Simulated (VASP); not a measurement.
Input of a VASP 6.6.1 run:

INCAR

```
SYSTEM = Si16O
ALGO = Normal
EDIFF = 1E-6
ENCUT = 520
GGA = PE
ISIF = 2
ISMEAR = -1
ISPIN = 2
LASPH = .True.
LCHARG = .False.
LORBIT = 11
LREAL = Auto
LWAVE = .False.
MAGMOM = 0 0 0 0 0 0 0 0 0 0 0 0 0 0 0 0 1
NBANDS = 53
NELM = 150
PREC = Accurate
SIGMA = 0.002
```

File KPOINTS:

```
k-points
0
Gamma
  2 2 2
  0 0 0
```

POSCAR

```
Si16O
1.0
    0.0000000000      5.4300000000      5.4300000000
    5.4300000000      0.0000000000      5.4300000000
    5.4300000000      5.4300000000      0.0000000000
Si O
16 1
Direct
    0.0030386740     -0.0186924494     -0.0097974217
    0.1040976059      0.0753867403      0.1608563536
    0.0105248619     -0.0077440147      0.5303038674
    0.1445027624      0.1484622468      0.6275598527
    0.0002486188      0.5258839779     -0.0078729282
    0.1495395948      0.6390791897      0.0901841621
    0.0095395948      0.5657458564      0.4503867403
    0.1467403315      0.6097053407      0.6403499079
    0.4724585635      0.0479281768     -0.0301197053
    0.6175322284      0.1334438306      0.1196869245
    0.5195856354     -0.0123848987      0.4764732965
    0.6156077348      0.1315009208      0.6070073665
    0.5097974217      0.4960957643     -0.0338305709
    0.6418968692      0.6988397790     -0.0053038674
    0.5094475138      0.5245119705      0.4113996317
    0.6369152855      0.6041344383      0.5787937385
   -0.0816298343      0.3115193370      1.1408563536
```

Potentials or basis: VASP PAW PBE potentials, release 64 (Si, O).

Launch:

```console
$ cat potpaw_PBE.64/Si/POTCAR potpaw_PBE.64/O/POTCAR > POTCAR
$ mpirun -np 1 vasp_std > vasp.out
```

Estimate the net moment.

0.00 μB per cell.

What does it give for the largest force?

2.608 eV/Å.

Forces on the atoms (eV/Å):
```
Si   1.482 -1.367  1.006
Si  -0.749  1.528 -0.265
Si   0.091  0.028 -0.516
Si  -0.607 -1.426  0.386
Si   0.436 -0.960 -1.301
Si  -0.909  1.108 -1.238
Si   0.167  1.498 -2.128
Si  -1.159 -1.492  1.297
Si   1.148 -0.408 -0.078
Si  -1.458 -0.170  0.241
Si   0.854  0.719 -1.353
Si  -0.395 -0.090  1.831
Si  -0.586 -0.382  1.600
Si   0.747  1.223 -1.163
Si  -0.252  0.755 -0.274
Si   0.450 -0.041  0.698
O    0.740 -0.523  1.257
```

Caveat: the k points lie up to 0.50 Å⁻¹ apart; the atoms stand as in a frame of molecular dynamics.

The PBE single point behind this (17 atoms in its input) took 13 min of wall time on one MPI rank of Intel Xeon 8481C. The host was shared with other jobs.
